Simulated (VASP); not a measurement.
# ZnO (P6_3mc) in VASP: single point with HSE06

Aim: the single point of ZnO with HSE06.

All numbers are computed with VASP 6.6.1; they aren't measurements. Logs are shortened: lines on timing, memory, paths and dates and some standing lists are left out, and cuts for length are marked.

### Step 1. The cell of the first run

It takes space group P6_3mc (No. 186, hexagonal). The conventional cell has a = 3.365 Å, b = 3.365 Å, c = 5.419 Å, α = 90.00°, β = 90.00°, γ = 120.00°. Within 2.7 Å of Zn (site symmetry 3m) lie 4 O at 2.05 to 2.06 Å. Within 2.7 Å of O (site symmetry 3m) lie 4 Zn at 2.05 to 2.06 Å.

### Step 2. Single point, HSE06 (strain +4.0%)

POSCAR

```
ZnO
1.0
    3.3647545016      0.0000000000      0.0000000000
   -1.6823772508      2.9139628758      0.0000000000
    0.0000000000      0.0000000000      5.4193899048
Zn O
2 2
Direct
    0.3333333333      0.6666666667     -0.0023477533
    0.6666666667      0.3333333333      0.4976522467
    0.3333333333      0.6666666667      0.3773477533
    0.6666666667      0.3333333333      0.8773477533
```

INCAR.step1

```
ALGO = Normal
EDIFF = 1E-5
ENCUT = 520
GGA = PE
ISIF = 2
ISMEAR = 0
KPAR = 2
LASPH = True
LCHARG = False
LREAL = False
LWAVE = True
NBANDS = 26
NELM = 100
PREC = Accurate
SIGMA = 0.01
```

INCAR.step2

```
ALGO = Normal
EDIFF = 1E-7
ENCUT = 520
GGA = PE
HFSCREEN = 0.2079
ISIF = 2
ISMEAR = 0
ISTART = 1
KPAR = 2
LASPH = True
LCHARG = False
LHFCALC = True
LREAL = False
LWAVE = False
NBANDS = 26
NELM = 100
PREC = Accurate
PRECFOCK = Normal
SIGMA = 0.01
```

KPOINTS

```
k-points
0
Gamma
  6 6 4
```

Potentials or basis: VASP PAW PBE potentials, release 64 (Zn, O).

Started as:

```sh
cat potpaw_PBE.64/Zn/POTCAR potpaw_PBE.64/O/POTCAR > POTCAR
cp INCAR.step1 INCAR
mpirun -np 2 vasp_std > vasp.out
cp INCAR.step2 INCAR
mpirun -np 2 vasp_std > vasp.out
```

OUTCAR:

```text
EDIFF = 1E-7
   ENCUT = 520
   GGA = PE
   HFSCREEN = 0.2079
   ISIF = 2
   ISMEAR = 0
   ISTART = 1
   LASPH = True
   LHFCALC = True
   LREAL = False
   NELM = 100
   PREC = Accurate
   PRECFOCK = Normal

 ion  position               nearest neighbor table
   1  0.333  0.667  0.998-   4 2.05   4 2.05   4 2.05   3 2.06
   2  0.667  0.333  0.498-   3 2.05   3 2.05   3 2.05   4 2.06
   3  0.333  0.667  0.377-   2 2.05   2 2.05   2 2.05   1 2.06
   4  0.667  0.333  0.877-   1 2.05   1 2.05   1 2.05   2 2.06

  LATTYP: Found a hexagonal cell.
 ALAT       =     3.3647545016
 C/A-ratio  =     1.6106345655

  Lattice vectors:

 A1 = (   3.3647545016,   0.0000000000,   0.0000000000)
 A2 = (  -1.6823772508,   2.9139628758,   0.0000000000)
 A3 = (   0.0000000000,   0.0000000000,   5.4193899048)

Analysis of symmetry for initial positions (statically):
=====================================================================
 Subroutine PRICEL returns:
 Original cell was already a primitive cell.

 Routine SETGRP: Setting up the symmetry group for a
 hexagonal supercell.

 Subroutine GETGRP returns: Found 12 space group operations
 (whereof  6 operations were pure point group operations)
 out of a pool of 24 trial point group operations.

The static configuration has the point symmetry C_3v.
 The point group associated with its full space group is C_6v.

Analysis of symmetry for dynamics (positions and initial velocities):
=====================================================================
 Subroutine PRICEL returns:
 Original cell was already a primitive cell.

 Routine SETGRP: Setting up the symmetry group for a
 hexagonal supercell.

 Subroutine GETGRP returns: Found 12 space group operations
 (whereof  6 operations were pure point group operations)
 out of a pool of 24 trial point group operations.

The dynamic configuration has the point symmetry C_3v.
 The point group associated with its full space group is C_6v.

 Subroutine INISYM returns: Found 12 space group operations
 (whereof  6 operations are pure point group operations),
 and found     1 'primitive' translations

----------------------------------------------------------------------------------------

                                     Primitive cell

  volume of cell :      53.1359

  direct lattice vectors                    reciprocal lattice vectors
     3.364754502  0.000000000  0.000000000     0.297198503  0.171587636  0.000000000
    -1.682377251  2.913962876  0.000000000     0.000000000  0.343175271  0.000000000
     0.000000000  0.000000000  5.419389905     0.000000000  0.000000000  0.184522616

  length of vectors
     3.364754502  3.364754502  5.419389905     0.343175271  0.343175271  0.184522616

  position of ions in fractional coordinates (direct lattice)
     0.333333333  0.666666667  0.997652247
     0.666666667  0.333333333  0.497652247
     0.333333333  0.666666667  0.377347753
     0.666666667  0.333333333  0.877347753

  ion indices of the primitive-cell ions
   primitive index   ion index
                 1           1
                 2           2
                 3           3
                 4           4

----------------------------------------------------------------------------------------

 KPOINTS: k-points

Automatic generation of k-mesh.
 Grid dimensions read from file:
 generate k-points for:    6    6    4

 Generating k-lattice:

  Cartesian coordinates                     Fractional coordinates (reciprocal lattice)
     0.049533084  0.028597939  0.000000000     0.166666667  0.000000000  0.000000000
     0.000000000  0.057195879  0.000000000     0.000000000  0.166666667  0.000000000
     0.000000000  0.000000000  0.046130654     0.000000000  0.000000000  0.250000000

  Length of vectors
     0.057195879  0.057195879  0.046130654

  Shift w.r.t. Gamma in fractional coordinates (k-lattice)
     0.000000000  0.000000000  0.000000000

 Subroutine IBZKPT returns following result:
 ===========================================

 Found     21 irreducible k-points:

 Following reciprocal coordinates:
            Coordinates               Weight
  0.000000  0.000000  0.000000      1.000000
  0.166667  0.000000  0.000000      6.000000
  0.333333 -0.000000  0.000000      6.000000
  0.500000  0.000000  0.000000      3.000000
  0.166667  0.166667  0.000000      6.000000
  0.333333  0.166667  0.000000     12.000000
[... 13 lines left out ...]
  0.333333  0.166667  0.500000     12.000000
  0.333333  0.333333  0.500000      2.000000
   k-points           NKPTS =     21   k-points in BZ     NKDIM =    144   number of bands    NBANDS=     26
   number of dos      NEDOS =    301   number of ions     NIONS =      4
   total plane-waves  NPLWV =  31360
   dimension x,y,z NGX =    28 NGY =   28 NGZ =   40
   dimension x,y,z NGXF=    56 NGYF=   56 NGZF=   80
   ions per type =               2   2
   NGX,Y,Z   is equivalent  to a cutoff of  13.83, 13.83, 12.27 a.u.
   NGXF,Y,Z  is equivalent  to a cutoff of  27.67, 27.67, 24.54 a.u.
 SYSTEM =  unknown system
   PREC   = accura    normal or accurate (medium, high low for compatibility)
   ISTART =      1    job   : 0-new  1-cont  2-samecut
   ICHARG =      0    charge: 1-file 2-atom 10-const
   ISPIN  =      1    spin polarized calculation?
   LNONCOLLINEAR =      F non collinear calculations
   LSORBIT =      F    spin-orbit coupling
   LASPH  =      T    aspherical Exc in radial PAW
   ENCUT  =  520.0 eV  38.22 Ry    6.18 a.u.   6.26  6.26 10.08*2*pi/ulx,y,z
   NELM   =    100;   NELMIN=  2; NELMDL=  0     # of ELM steps
   EDIFF  = 0.1E-06   stopping-criterion for ELM
   LREAL  =      F    real-space projection
   EDIFFG = 0.1E-05   stopping-criterion for IOM
   NSW    =      0    number of steps for IOM
   IBRION =     -1    ionic relax: 0-MD 1-quasi-New 2-CG
   NFREE  =      0    steps in history (QN), initial steepest desc. (CG)
   ISIF   =      2    stress and relaxation
   ISYM   =      3    0-nonsym 1-usesym 2-fastsym
   POTIM  = 0.5000    time-step for ionic-motion
   TEBEG  =    0.0;   TEEND  =   0.0 temperature during run
   PSTRESS=    0.0 pullay stress
   NELECT =      36.0000    total number of electrons
   NUPDOWN=      -1.0000    fix difference up-down
   EMIN   =  10.00;   EMAX   =-10.00  energy-range for DOS
   EFERMI =   0.00;   METHOD = LEGACY
   ISMEAR =     0;   SIGMA  =   0.01  broadening in eV -4-tet -1-fermi 0-gaus
   EFERMI_NEDOS =   21; number of points for ismear=-14 and -15
   IALGO  =     38    algorithm
   IMIX   =      1    mixing-type and parameters
     AMIX     =   0.40;   BMIX     =  1.00
     AMIX_MAG =   1.60;   BMIX_MAG =  1.00
  volume/ion in A,a.u.               =      13.28        89.64
  Fermi-wavevector in a.u.,A,eV,Ry     =   1.437848  2.717139 28.128790  2.067408
  Thomas-Fermi vector in A             =   2.556880
   LORBIT       =      0    0 simple, 1 ext, 2 COOP (PROOUT), +10 PAW based schemes
   GGA     = PE    functional components
   LHFCALC =     T    Hartree Fock is set to
   PRECFOCK=normal    Normal, Fast or Accurate (Low or Medium for compatibility)
   ENCUT4O =  -1.0   cutoff for four orbital integrals eV
   NKREDX  =     1    reduce k-point grid by
   NKREDY  =     1    reduce k-point grid by
   NKREDZ  =     1    reduce k-point grid by
   AEXX    =    0.2500 exact exchange contribution
   HFSCREEN=    0.2079 screening length (either q_TF or 0.3 A-1)
   HFSCREENC=   0.2079 screening length for correlation (either q_TF or 0.3 A-1)
   ENCUTFOCK=  -1.0 apply spherical cutoff to Coloumb kernel
   IVDW    =     0    specifies the selected vdW correction
   LEPSILON=     F    determine dielectric tensor
   LRPA    =     F    only Hartree local field effects (RPA)
 non-spin polarized calculation
 Gauss-broadening in eV      SIGMA  =   0.01
  energy-cutoff  :      520.00
  volume of cell :       53.14
 maximum number of plane-waves:      1456
 NGX is ok and might be reduce to    28

 number of electron      35.9999992 magnetization

 Free energy of the ion-electron system (eV)
  ---------------------------------------------------
  ext. energy  EPLUGINS =         0.00000000
  ---------------------------------------------------
  free energy    TOTEN  =       -22.52697552 eV

  energy without entropy =      -22.52697552  energy(sigma->0) =      -22.52697552

 E-fermi :  -0.8160     XC(G=0):  -8.4686

 val. band max:       -0.9037166084   @ k =   0.0000   0.0000   0.0000
 cond. band min:       1.3085163464   @ k =   0.0000   0.0000   0.0000
 fundamental gap:      2.2122329548
 Fermi energy:        -0.8159624325

 k-point     1 :       0.0000    0.0000    0.0000
  band No.  band energies     occupation
      1     -19.5943      2.00000
      2     -19.0073      2.00000
      3      -7.2053      2.00000
      4      -7.2053      2.00000
      5      -7.1799      2.00000
      6      -7.0518      2.00000
[... 18 lines left out ...]
     25      14.6696      0.00000
     26      14.6696      0.00000

 k-point     2 :       0.1667    0.0000    0.0000
  band No.  band energies     occupation
      1     -19.4735      2.00000
      2     -18.9561      2.00000
      3      -7.2356      2.00000
      4      -7.1390      2.00000
      5      -7.1125      2.00000
      6      -7.0103      2.00000
[... 18 lines left out ...]
     25      14.5515      0.00000
     26      14.8449      0.00000

 k-point     3 :       0.3333   -0.0000    0.0000
  band No.  band energies     occupation
      1     -19.2051      2.00000
      2     -18.8710      2.00000
      3      -7.2238      2.00000
      4      -7.0367      2.00000
      5      -7.0111      2.00000
      6      -6.7904      2.00000
[... 485 lines left out ...]
 k-point    20 :       0.3333    0.1667    0.5000
  band No.  band energies     occupation
      1     -18.9421      2.00000
      2     -18.9421      2.00000
      3      -7.1229      2.00000
      4      -7.1229      2.00000
      5      -6.8525      2.00000
      6      -6.8525      2.00000
[... 18 lines left out ...]
     25      14.6853      0.00000
     26      14.6853      0.00000

 k-point    21 :       0.3333    0.3333    0.5000
  band No.  band energies     occupation
      1     -18.8963      2.00000
      2     -18.8963      2.00000
      3      -7.0017      2.00000
      4      -7.0017      2.00000
      5      -6.9191      2.00000
      6      -6.9191      2.00000
[... 18 lines left out ...]
     25      16.3129      0.00000
     26      16.3164      0.00000

------------------------ aborting loop because EDIFF is reached ----------------------------------------

  FORCE on cell =-STRESS in cart. coord.  units (eV):
  Direction    XX          YY          ZZ          XY          YZ          ZX
  --------------------------------------------------------------------------------------
  -------------------------------------------------------------------------------------
  Total       -3.7965228     -3.7965228     -3.7910818      0.0000000      0.0000000      0.0000000
  in kB     -114.4745103   -114.4745103   -114.3104530      0.0000000      0.0000000      0.0000000
  external PRESSURE =    -114.4198245 kB  Pullay stress =       0.0000000 kB

 VOLUME and BASIS-vectors are now :
 -----------------------------------------------------------------------------
  energy-cutoff  :      520.00
  volume of cell :       53.14
      direct lattice vectors                 reciprocal lattice vectors
     3.364754502  0.000000000  0.000000000     0.297198503  0.171587636  0.000000000
    -1.682377251  2.913962876  0.000000000     0.000000000  0.343175271  0.000000000
     0.000000000  0.000000000  5.419389905     0.000000000  0.000000000  0.184522616

 POSITION                                       TOTAL-FORCE (eV/Angst)
 -----------------------------------------------------------------------------------
     -0.00000      1.94264      5.40667        -0.000000      0.000000     -0.004689
      1.68238      0.97132      2.69697         0.000000      0.000000     -0.004689
     -0.00000      1.94264      2.04499         0.000000     -0.000000      0.004689
      1.68238      0.97132      4.75469        -0.000000      0.000000      0.004689
 -----------------------------------------------------------------------------------
    total drift:                                0.000000     -0.000001      0.002630

  FREE ENERGIE OF THE ION-ELECTRON SYSTEM (eV)
  ---------------------------------------------------
  free  energy   TOTEN  =       -22.5269755179 eV

  energy  without entropy=      -22.5269755179  energy(sigma->0) =      -22.52697552
```

Run time: 82 min. Hardware: 2 MPI ranks of Intel Xeon Platinum 8488C (Sapphire Rapids), shared host; peak memory 0.31 GiB.

What came out:

* Free energy: -22.5270 eV
* Pressure: -11.4 GPa
* Largest force: 0.005 eV/Å
* Band gap on the k mesh: 2.21 eV

Forces in eV/Å, atoms in the order of the input:
```
Zn   0.000  0.000 -0.005
Zn   0.000  0.000 -0.005
O    0.000  0.000  0.005
O    0.000  0.000  0.005
```

Levels at points of the mesh, in eV from the valence-band top:
```tsv
k point	band 16	band 17	band 18	band 19	band 20	band 21
(0.00, 0.00, 0.00)	-0.04	0.00	0.00	2.21	6.69	9.80
(0.50, 0.00, 0.00)	-1.99	-1.20	-0.74	7.20	8.43	9.15
(0.00, 0.00, 0.50)	-0.36	-0.36	-0.36	4.86	4.86	11.61
(0.50, 0.00, 0.50)	-1.35	-1.24	-1.24	7.23	7.23	9.94
```

Caveat: the cell differs from its parent crystal (strain +4.0%); the cell stands under tension; the PAW data sets were made with another functional, which shifts forces and pressure a little.
